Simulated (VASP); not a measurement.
# PbF2 (Fm-3m) in VASP: single point with HSE06

Aim: the single point of PbF2 with HSE06.

All numbers are computed with VASP 6.6.1; they aren't measurements. Logs are shortened: lines on timing, memory, paths and dates and some standing lists are left out, and cuts for length are marked.

## (1) The cell of the first run

It takes space group Fm-3m (No. 225, cubic). Conventional cell: a = 5.899 Å, b = 5.899 Å, c = 5.899 Å, α = 90.00°, β = 90.00°, γ = 90.00°. Pb (site symmetry m-3m) has 8 F at 2.55 Å within 3.4 Å. Within 3.4 Å of F (site symmetry -43m) lie 4 Pb at 2.55 Å and 6 F at 2.95 Å.

## (2) Single point, HSE06

The input, POSCAR:

```
PbF2
1.0
    0.0000000000      2.9492810000      2.9492810000
    2.9492810000      0.0000000000      2.9492810000
    2.9492810000      2.9492810000      0.0000000000
Pb F
1 2
Direct
    0.0000000000      0.0000000000      0.0000000000
    0.2500000000      0.2500000000      0.2500000000
    0.7500000000      0.7500000000      0.7500000000
```

The input, INCAR.step1:

```
SYSTEM = PbF2
  PREC = Accurate
  ENCUT = 520
  EDIFF = 1E-5
  ISMEAR = -1
  SIGMA = 0.05
  LREAL = .False.
  LASPH = .True.
  NELM = 60
  ALGO = Normal
  ISIF = 2
  LWAVE = .True.
  LCHARG = .False.
  NBANDS = 21
  GGA = PE
  KPAR = 4
```

The input, INCAR.step2:

```
SYSTEM = PbF2
  PREC = Accurate
  ENCUT = 520
  EDIFF = 1E-7
  ISMEAR = -1
  SIGMA = 0.05
  LREAL = .False.
  LASPH = .True.
  NELM = 60
  ALGO = Normal
  ISIF = 2
  LWAVE = .False.
  LCHARG = .False.
  GGA = PE
  LHFCALC = .True.
  HFSCREEN = 0.2079
  PRECFOCK = Normal
  NBANDS = 21
  ISTART = 1
  KPAR = 4
```

The input, KPOINTS:

```
Automatic mesh
0
Gamma
  7 7 7
  0 0 0
```

Potentials or basis: VASP PAW PBE potentials, release 64 (Pb_d, F).

Started as:

```console
$ cat potpaw_PBE.64/Pb_d/POTCAR potpaw_PBE.64/F/POTCAR > POTCAR
$ cp INCAR.step1 INCAR
$ mpirun -np 4 vasp_std > vasp.out
$ cp INCAR.step2 INCAR
$ mpirun -np 4 vasp_std > vasp.out
```

OUTCAR:

```text
SYSTEM = PbF2
   PREC = Accurate
   ENCUT = 520
   EDIFF = 1E-7
   ISMEAR = -1
   LREAL = .False.
   LASPH = .True.
   NELM = 60
   ISIF = 2
   GGA = PE
   LHFCALC = .True.
   HFSCREEN = 0.2079
   PRECFOCK = Normal
   ISTART = 1

 ion  position               nearest neighbor table
   1  0.000  0.000  0.000-   2 2.55   3 2.55   3 2.55   3 2.55   3 2.55   2 2.55   2 2.55   2 2.55

   2  0.250  0.250  0.250-   1 2.55   1 2.55   1 2.55   1 2.55
   3  0.750  0.750  0.750-   1 2.55   1 2.55   1 2.55   1 2.55

  LATTYP: Found a face centered cubic cell.
 ALAT       =     5.8985620000

  Lattice vectors:

 A1 = (   0.0000000000,   2.9492810000,   2.9492810000)
 A2 = (   2.9492810000,   0.0000000000,   2.9492810000)
 A3 = (   2.9492810000,   2.9492810000,   0.0000000000)

Analysis of symmetry for initial positions (statically):
=====================================================================
 Subroutine PRICEL returns:
 Original cell was already a primitive cell.

 Routine SETGRP: Setting up the symmetry group for a
 face centered cubic supercell.

 Subroutine GETGRP returns: Found 48 space group operations
 (whereof 48 operations were pure point group operations)
 out of a pool of 48 trial point group operations.

The static configuration has the point symmetry O_h .

Analysis of symmetry for dynamics (positions and initial velocities):
=====================================================================
 Subroutine PRICEL returns:
 Original cell was already a primitive cell.

 Routine SETGRP: Setting up the symmetry group for a
 face centered cubic supercell.

 Subroutine GETGRP returns: Found 48 space group operations
 (whereof 48 operations were pure point group operations)
 out of a pool of 48 trial point group operations.

The dynamic configuration has the point symmetry O_h .

 Subroutine INISYM returns: Found 48 space group operations
 (whereof 48 operations are pure point group operations),
 and found     1 'primitive' translations

----------------------------------------------------------------------------------------

                                     Primitive cell

  volume of cell :      51.3072

  direct lattice vectors                    reciprocal lattice vectors
     0.000000000  2.949281000  2.949281000    -0.169532845  0.169532845  0.169532845
     2.949281000  0.000000000  2.949281000     0.169532845 -0.169532845  0.169532845
     2.949281000  2.949281000  0.000000000     0.169532845  0.169532845 -0.169532845

  length of vectors
     4.170913189  4.170913189  4.170913189     0.293639502  0.293639502  0.293639502

  position of ions in fractional coordinates (direct lattice)
     0.000000000  0.000000000  0.000000000
     0.250000000  0.250000000  0.250000000
     0.750000000  0.750000000  0.750000000

  ion indices of the primitive-cell ions
   primitive index   ion index
                 1           1
                 2           2
                 3           3

----------------------------------------------------------------------------------------

 KPOINTS: Automatic mesh

Automatic generation of k-mesh.
 Grid dimensions read from file:
 generate k-points for:    7    7    7

 Generating k-lattice:

  Cartesian coordinates                     Fractional coordinates (reciprocal lattice)
    -0.024218978  0.024218978  0.024218978     0.142857143  0.000000000  0.000000000
     0.024218978 -0.024218978  0.024218978     0.000000000  0.142857143  0.000000000
     0.024218978  0.024218978 -0.024218978     0.000000000  0.000000000  0.142857143

  Length of vectors
     0.041948500  0.041948500  0.041948500

  Shift w.r.t. Gamma in fractional coordinates (k-lattice)
     0.000000000  0.000000000  0.000000000

 Subroutine IBZKPT returns following result:
 ===========================================

 Found     20 irreducible k-points:

 Following reciprocal coordinates:
            Coordinates               Weight
  0.000000  0.000000  0.000000      1.000000
  0.142857  0.000000  0.000000      8.000000
  0.285714  0.000000  0.000000      8.000000
  0.428571  0.000000  0.000000      8.000000
  0.142857  0.142857  0.000000      6.000000
  0.285714  0.142857  0.000000     24.000000
[... 12 lines left out ...]
 -0.428571  0.428571  0.142857     24.000000
 -0.285714  0.428571  0.142857     24.000000
   k-points           NKPTS =     20   k-points in BZ     NKDIM =    343   number of bands    NBANDS=     21
   number of dos      NEDOS =    301   number of ions     NIONS =      3
   total plane-waves  NPLWV =  32768
   dimension x,y,z NGX =    32 NGY =   32 NGZ =   32
   dimension x,y,z NGXF=    64 NGYF=   64 NGZF=   64
   ions per type =               1   2
   NGX,Y,Z   is equivalent  to a cutoff of  12.75, 12.75, 12.75 a.u.
   NGXF,Y,Z  is equivalent  to a cutoff of  25.51, 25.51, 25.51 a.u.
 SYSTEM =  PbF2
   PREC   = accura    normal or accurate (medium, high low for compatibility)
   ISTART =      1    job   : 0-new  1-cont  2-samecut
   ICHARG =      0    charge: 1-file 2-atom 10-const
   ISPIN  =      1    spin polarized calculation?
   LNONCOLLINEAR =      F non collinear calculations
   LSORBIT =      F    spin-orbit coupling
   LASPH  =      T    aspherical Exc in radial PAW
   ENCUT  =  520.0 eV  38.22 Ry    6.18 a.u.   7.76  7.76  7.76*2*pi/ulx,y,z
   NELM   =     60;   NELMIN=  2; NELMDL=  0     # of ELM steps
   EDIFF  = 0.1E-06   stopping-criterion for ELM
   LREAL  =      F    real-space projection
   EDIFFG = 0.1E-05   stopping-criterion for IOM
   NSW    =      0    number of steps for IOM
   IBRION =     -1    ionic relax: 0-MD 1-quasi-New 2-CG
   NFREE  =      0    steps in history (QN), initial steepest desc. (CG)
   ISIF   =      2    stress and relaxation
   ISYM   =      3    0-nonsym 1-usesym 2-fastsym
   POTIM  = 0.5000    time-step for ionic-motion
   TEBEG  =    0.0;   TEEND  =   0.0 temperature during run
   PSTRESS=    0.0 pullay stress
   NELECT =      28.0000    total number of electrons
   NUPDOWN=      -1.0000    fix difference up-down
   EMIN   =  10.00;   EMAX   =-10.00  energy-range for DOS
   EFERMI =   0.00;   METHOD = LEGACY
   ISMEAR =    -1;   SIGMA  =   0.05  broadening in eV -4-tet -1-fermi 0-gaus
   EFERMI_NEDOS =   21; number of points for ismear=-14 and -15
   IALGO  =     38    algorithm
   IMIX   =      1    mixing-type and parameters
     AMIX     =   0.40;   BMIX     =  1.00
     AMIX_MAG =   1.60;   BMIX_MAG =  1.00
  volume/ion in A,a.u.               =      17.10       115.41
  Fermi-wavevector in a.u.,A,eV,Ry     =   1.337831  2.528135 24.351607  1.789793
  Thomas-Fermi vector in A             =   2.466349
   LORBIT       =      0    0 simple, 1 ext, 2 COOP (PROOUT), +10 PAW based schemes
   GGA     = PE    functional components
   LHFCALC =     T    Hartree Fock is set to
   PRECFOCK=normal    Normal, Fast or Accurate (Low or Medium for compatibility)
   ENCUT4O =  -1.0   cutoff for four orbital integrals eV
   NKREDX  =     1    reduce k-point grid by
   NKREDY  =     1    reduce k-point grid by
   NKREDZ  =     1    reduce k-point grid by
   AEXX    =    0.2500 exact exchange contribution
   HFSCREEN=    0.2079 screening length (either q_TF or 0.3 A-1)
   HFSCREENC=   0.2079 screening length for correlation (either q_TF or 0.3 A-1)
   ENCUTFOCK=  -1.0 apply spherical cutoff to Coloumb kernel
   IVDW    =     0    specifies the selected vdW correction
   LEPSILON=     F    determine dielectric tensor
   LRPA    =     F    only Hartree local field effects (RPA)
 non-spin polarized calculation
  energy-cutoff  :      520.00
  volume of cell :       51.31
 maximum number of plane-waves:      1411
  NGX = 24; NGY = 24; NGZ = 24

 number of electron      27.9999996 magnetization

 Free energy of the ion-electron system (eV)
  ---------------------------------------------------
  ext. energy  EPLUGINS =         0.00000000
  ---------------------------------------------------
  free energy    TOTEN  =       -17.82600590 eV

  energy without entropy =      -17.82600590  energy(sigma->0) =      -17.82600590

 E-fermi :   2.3044     XC(G=0):  -7.7929

 val. band max:        1.1382123077   @ k =  -0.2857   0.4286   0.1429
 cond. band min:       6.8910037714   @ k =   0.4286   0.4286   0.0000
 fundamental gap:      5.7527914637
 Fermi energy:         2.3044421928

 k-point     1 :       0.0000    0.0000    0.0000
  band No.  band energies     occupation
      1     -22.2973      2.00000
      2     -21.6374      2.00000
      3     -14.4986      2.00000
      4     -14.4986      2.00000
      5     -14.4986      2.00000
      6     -14.4104      2.00000
[... 13 lines left out ...]
     20      17.8705      0.00000
     21      20.6117      0.00000

 k-point     2 :       0.1429    0.0000    0.0000
  band No.  band energies     occupation
      1     -22.2561      2.00000
      2     -21.6742      2.00000
      3     -14.4894      2.00000
      4     -14.4894      2.00000
      5     -14.4536      2.00000
      6     -14.4105      2.00000
[... 13 lines left out ...]
     20      17.3589      0.00000
     21      19.6280      0.00000

 k-point     3 :       0.2857    0.0000    0.0000
  band No.  band energies     occupation
      1     -22.1519      2.00000
      2     -21.7664      2.00000
      3     -14.4751      2.00000
      4     -14.4751      2.00000
      5     -14.4041      2.00000
      6     -14.4041      2.00000
[... 13 lines left out ...]
     20      16.7482      0.00000
     21      18.1598      0.00000
[... 361 lines left out ...]
 k-point    19 :      -0.4286    0.4286    0.1429
  band No.  band energies     occupation
      1     -21.9942      2.00000
      2     -21.8933      2.00000
      3     -14.4408      2.00000
      4     -14.4049      2.00000
      5     -14.3986      2.00000
      6     -14.3733      2.00000
[... 13 lines left out ...]
     20      18.0823      0.00000
     21      19.7121      0.00000

 k-point    20 :      -0.2857    0.4286    0.1429
  band No.  band energies     occupation
      1     -21.9480      2.00000
      2     -21.9384      2.00000
      3     -14.4347      2.00000
      4     -14.4064      2.00000
      5     -14.4021      2.00000
      6     -14.3364      2.00000
[... 13 lines left out ...]
     20      18.9536      0.00000
     21      19.4101      0.00000

------------------------ aborting loop because EDIFF is reached ----------------------------------------

  FORCE on cell =-STRESS in cart. coord.  units (eV):
  Direction    XX          YY          ZZ          XY          YZ          ZX
  --------------------------------------------------------------------------------------
  -------------------------------------------------------------------------------------
  Total        0.6382089      0.6382089      0.6382089     -0.0000000      0.0000000      0.0000000
  in kB       19.9294342     19.9294342     19.9294342     -0.0000000      0.0000000      0.0000000
  external PRESSURE =      19.9294342 kB  Pullay stress =       0.0000000 kB

 VOLUME and BASIS-vectors are now :
 -----------------------------------------------------------------------------
  energy-cutoff  :      520.00
  volume of cell :       51.31
      direct lattice vectors                 reciprocal lattice vectors
     0.000000000  2.949281000  2.949281000    -0.169532845  0.169532845  0.169532845
     2.949281000  0.000000000  2.949281000     0.169532845 -0.169532845  0.169532845
     2.949281000  2.949281000  0.000000000     0.169532845  0.169532845 -0.169532845

 POSITION                                       TOTAL-FORCE (eV/Angst)
 -----------------------------------------------------------------------------------
      0.00000      0.00000      0.00000        -0.000000     -0.000000     -0.000000
      1.47464      1.47464      1.47464        -0.000000     -0.000000      0.000000
      4.42392      4.42392      4.42392         0.000000      0.000000     -0.000000
 -----------------------------------------------------------------------------------
    total drift:                                0.000004     -0.000035      0.000004

  FREE ENERGIE OF THE ION-ELECTRON SYSTEM (eV)
  ---------------------------------------------------
  free  energy   TOTEN  =       -17.8260059013 eV

  energy  without entropy=      -17.8260059013  energy(sigma->0) =      -17.82600590
```

Wall time 1.5 h (4 MPI ranks of Intel Xeon Platinum 8259CL at 2.50GHz (Skylake/Cascade Lake), shared host); peak memory 0.31 GiB.

What came out:

```yaml
Free_energy: -17.8260 eV
Pressure: 2.0 GPa
Band_gap_on_the_k_mesh: 5.75 eV (least direct gap 5.97 eV)
```

Levels at points of the mesh, in eV from the valence-band top:
| k point | band 10 | band 11 | band 12 | band 13 | band 14 | band 15 | band 16 | band 17 | band 18 | band 19 |
| --- | --- | --- | --- | --- | --- | --- | --- | --- | --- | --- |
| (0.00, 0.00, 0.00) | -3.24 | -3.24 | -2.70 | -2.70 | -2.70 | 8.21 | 8.21 | 8.21 | 11.99 | 16.73 |

Caveat: the PAW data sets were made with another functional, which shifts forces and pressure a little; spin-orbit coupling is left out, which moves the levels of the heavy elements; an odd mesh through Γ misses points on the zone boundary, where band edges can lie.
